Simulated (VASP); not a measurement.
# GeC2N4 (Pm) in VASP: notebook, part 2 of 2

VASP 6.6.1. Earlier steps stand in the parts before.

## (3) Single point, r2SCAN

The input, POSCAR:

```
GeC2N4
1.0
    7.2920455160      0.0000000000      0.0235634114
    0.0000000000      2.6562092628      0.0000000000
   -3.6259291467      0.0000000000      5.7025215226
Ge C N
2 4 8
Direct
    0.5798447526      0.5000000000      0.7989416848
    0.8476674662      0.0000000000      0.2635289982
    0.7888775445      0.0000000000      0.6061235227
    0.2211743411      0.5000000000      0.3991772898
    0.1724374203      0.5000000000      0.7588408409
    0.4008761703      0.0000000000      0.1927292715
    0.2873747529      0.5000000000      0.6398045999
    0.6484917715      0.0000000000      0.3516491105
    0.7712613377      0.5000000000      0.7099556639
    0.6206961676      0.0000000000      0.9769464951
    0.0212850675      0.0000000000      0.6595960780
    1.0023236633      0.5000000000      0.2443780817
    0.3309390319      0.0000000000      0.3662189788
    0.3067505127      0.5000000000      0.0321093843
```

The input, INCAR.step1:

```
SYSTEM = GeC2N4
PREC = Accurate
ENCUT = 520
ISMEAR = 0
SIGMA = 0.01
LREAL = .False.
LASPH = .True.
NELM = 60
NBANDS = 55
GGA = PE
ALGO = Normal
EDIFF = 1E-4
LWAVE = .True.
LCHARG = .False.
```

The input, INCAR.step2:

```
SYSTEM = GeC2N4
PREC = Accurate
ENCUT = 520
EDIFF = 1E-7
ISMEAR = 0
SIGMA = 0.01
LREAL = .False.
LASPH = .True.
NELM = 60
ALGO = Normal
ISIF = 2
LWAVE = .False.
LCHARG = .True.
METAGGA = R2SCAN
LMIXTAU = .True.
LELF = .True.
LVHAR = .True.
NBANDS = 55
ISTART = 1
```

The input, KPOINTS:

```
regular mesh
0
Gamma
  4 10 4
  0 0 0
```

Potentials or basis: VASP PAW PBE potentials, release 64 (Ge_d, C, N).

Run with:

```bash
$ cat potpaw_PBE.64/Ge_d/POTCAR potpaw_PBE.64/C/POTCAR potpaw_PBE.64/N/POTCAR > POTCAR
$ cp INCAR.step1 INCAR
$ mpirun -np 1 vasp_std > vasp.out
$ cp INCAR.step2 INCAR
$ mpirun -np 1 vasp_std > vasp.out
```

OUTCAR:

```text
SYSTEM = GeC2N4
   PREC = Accurate
   ENCUT = 520
   EDIFF = 1E-7
   ISMEAR = 0
   LREAL = .False.
   LASPH = .True.
   NELM = 60
   ISIF = 2
   METAGGA = R2SCAN
   ISTART = 1

 ion  position               nearest neighbor table
   1  0.580  0.500  0.799-  10 1.71  10 1.71   9 1.79   7 1.80
   2  0.848  0.000  0.264-  10 1.75  12 1.79  12 1.79   8 1.84  11 2.27
   3  0.789  0.000  0.606-   8 1.46  11 1.53   9 1.54   9 1.54
   4  0.221  0.500  0.399-  12 1.36   7 1.43  13 1.63  13 1.63
   5  0.172  0.500  0.759-   7 1.44  14 1.56  11 1.62  11 1.62
   6  0.401  0.000  0.193-  13 1.51   8 1.53  14 1.62  14 1.62
   7  0.287  0.500  0.640-   4 1.43   5 1.44   1 1.80
   8  0.648  0.000  0.352-   3 1.46   6 1.53   2 1.84
   9  0.771  0.500  0.710-   3 1.54   3 1.54   1 1.79
  10  0.621  0.000  0.977-   1 1.71   1 1.71   2 1.75
  11  0.021  0.000  0.660-   3 1.53   5 1.62   5 1.62   2 2.27
  12  0.002  0.500  0.244-   4 1.36   2 1.79   2 1.79
  13  0.331  0.000  0.366-   6 1.51   4 1.63   4 1.63
  14  0.307  0.500  0.032-   5 1.56   6 1.62   6 1.62

  LATTYP: Found a simple monoclinic cell.
 ALAT       =     6.7576707446
 B/A-ratio  =     0.3930658008
 C/A-ratio  =     1.0061382865
 COS(beta)  =    -0.4213612731

  Lattice vectors:

 A1 = (  -3.6259291467,   0.0000000000,   5.7025215226)
 A2 = (   0.0000000000,   2.6562092628,   0.0000000000)
 A3 = (  -3.6661163693,   0.0000000000,  -5.7260849340)

Analysis of symmetry for initial positions (statically):
=====================================================================
 Subroutine PRICEL returns:
 Original cell was already a primitive cell.

 Routine SETGRP: Setting up the symmetry group for a
 simple monoclinic supercell.

 Subroutine GETGRP returns: Found  2 space group operations
 (whereof  2 operations were pure point group operations)
 out of a pool of  4 trial point group operations.

[... 169 lines left out ...]
 non-spin polarized calculation
 Gauss-broadening in eV      SIGMA  =   0.01
  energy-cutoff  :      520.00
  volume of cell :      110.68
 maximum number of plane-waves:      3002
   NGX = 27   NGY =  9   NGZ = 25

 number of electron      83.9999983 magnetization

 Free energy of the ion-electron system (eV)
  ---------------------------------------------------
  ext. energy  EPLUGINS =         0.00000000
  ---------------------------------------------------
  free energy    TOTEN  =      -130.25501623 eV

  energy without entropy =     -130.25501623  energy(sigma->0) =     -130.25501623

 E-fermi :   7.3732     XC(G=0): -13.1176

 val. band max:        7.2208769416   @ k =   0.0000   0.0000   0.0000
 cond. band min:       9.4601556297   @ k =   0.0000   0.0000   0.0000
 fundamental gap:      2.2392786881
 Fermi energy:         7.3732025431

 k-point     1 :       0.0000    0.0000    0.0000
  band No.  band energies     occupation
      1     -18.5141      2.00000
      2     -18.2372      2.00000
      3     -18.1374      2.00000
      4     -18.1372      2.00000
      5     -18.0756      2.00000
      6     -18.0163      2.00000
[... 1357 lines left out ...]
     53      15.3804      0.00000
     54      15.9578      0.00000

 [... further k-points ...]

 [bands above 54 left out]

------------------------ aborting loop because EDIFF is reached ----------------------------------------

  FORCE on cell =-STRESS in cart. coord.  units (eV):
  Direction    XX          YY          ZZ          XY          YZ          ZX
  --------------------------------------------------------------------------------------
  -------------------------------------------------------------------------------------
  Total        0.7539641      0.3333014      0.5416642      0.0000000      0.0000000     -0.0071704
  in kB       10.9141835      4.8247818      7.8409861      0.0000000      0.0000000     -0.1037963
  external PRESSURE =       7.8599838 kB  Pullay stress =       0.0000000 kB

 VOLUME and BASIS-vectors are now :
 -----------------------------------------------------------------------------
  energy-cutoff  :      520.00
  volume of cell :      110.68
      direct lattice vectors                 reciprocal lattice vectors
     7.292045516  0.000000000  0.023563411     0.136854542  0.000000000  0.087018500
     0.000000000  2.656209263  0.000000000     0.000000000  0.376476362  0.000000000
    -3.625929147  0.000000000  5.702521523    -0.000565497  0.000000000  0.175001452

 POSITION                                       TOTAL-FORCE (eV/Angst)
 -----------------------------------------------------------------------------------
      1.33135      1.32810      4.56965        -0.002813      0.000000     -0.007817
      5.22569      0.00000      1.52275        -0.012295      0.000000      0.021324
      3.55477      0.00000      3.47502        -0.014883      0.000000      0.044003
      0.16542      1.32810      2.28153         0.097291      0.000000     -0.000683
     -1.49408      1.32810      4.33137        -0.029524      0.000000      0.031895
      2.22438      0.00000      1.10849         0.013604      0.000000     -0.037372
     -0.22434      1.32810      3.65527        -0.005036      0.000000      0.026177
      3.45378      0.00000      2.02057        -0.025418      0.000000     -0.046613
      3.04982      1.32810      4.06671         0.021775      0.000000      0.011685
      0.98381      0.00000      5.58568        -0.030850      0.000000      0.008515
     -2.23644      0.00000      3.76186         0.023528      0.000000     -0.008196
     -0.86915      1.32810      1.39363        -0.021250      0.000000     -0.072868
      1.08534      0.00000      2.09617        -0.010168      0.000000      0.027422
      2.12041      1.32810      0.19033        -0.003961      0.000000      0.002528
 -----------------------------------------------------------------------------------
    total drift:                               -0.005538     -0.000000     -0.013694

  FREE ENERGIE OF THE ION-ELECTRON SYSTEM (eV)
  ---------------------------------------------------
  free  energy   TOTEN  =      -130.2550162321 eV

  energy  without entropy=     -130.2550162321  energy(sigma->0) =     -130.25501623
```

OUTCAR.step1:

```text
SYSTEM = GeC2N4
   PREC = Accurate
   ENCUT = 520
   ISMEAR = 0
   LREAL = .False.
   LASPH = .True.
[... 1641 lines left out ...]
     -0.86915      1.32810      1.39363         0.276632      0.000000     -0.217574
      1.08534      0.00000      2.09617         0.001648      0.000000     -0.002081
      2.12041      1.32810      0.19033         0.005405      0.000000     -0.040295
 -----------------------------------------------------------------------------------
    total drift:                                0.004725     -0.000000      0.000768

  FREE ENERGIE OF THE ION-ELECTRON SYSTEM (eV)
  ---------------------------------------------------
  free  energy   TOTEN  =      -101.2988320844 eV

  energy  without entropy=     -101.2988320844  energy(sigma->0) =     -101.29883208
```

Run time: 12 min. Hardware: 1 thread of Intel Xeon 6975P-C (Granite Rapids), shared host; peak memory 0.41 GiB.

What came out:

| Property | Result |
| --- | --- |
| Free energy | -130.2550 eV |
| Pressure | 0.8 GPa |
| Largest force | 0.097 eV/Å |
| Band gap on the k mesh | 2.24 eV |

Forces on the atoms (eV/Å):
```
Ge  -0.003  0.000 -0.008
Ge  -0.012  0.000  0.021
C   -0.015  0.000  0.044
C    0.097  0.000 -0.001
C   -0.030  0.000  0.032
C    0.014  0.000 -0.037
N   -0.005  0.000  0.026
N   -0.025  0.000 -0.047
N    0.022  0.000  0.012
N   -0.031  0.000  0.009
N    0.024  0.000 -0.008
N   -0.021  0.000 -0.073
N   -0.010  0.000  0.027
N   -0.004  0.000  0.003
```

Stress tensor (GPa, compression positive):
```
 1.09  0.00 -0.01
 0.00  0.48  0.00
-0.01  0.00  0.78
```

Caveat: the PAW data sets were made with another functional, which shifts forces and pressure a little. A k mesh can miss the band edges.
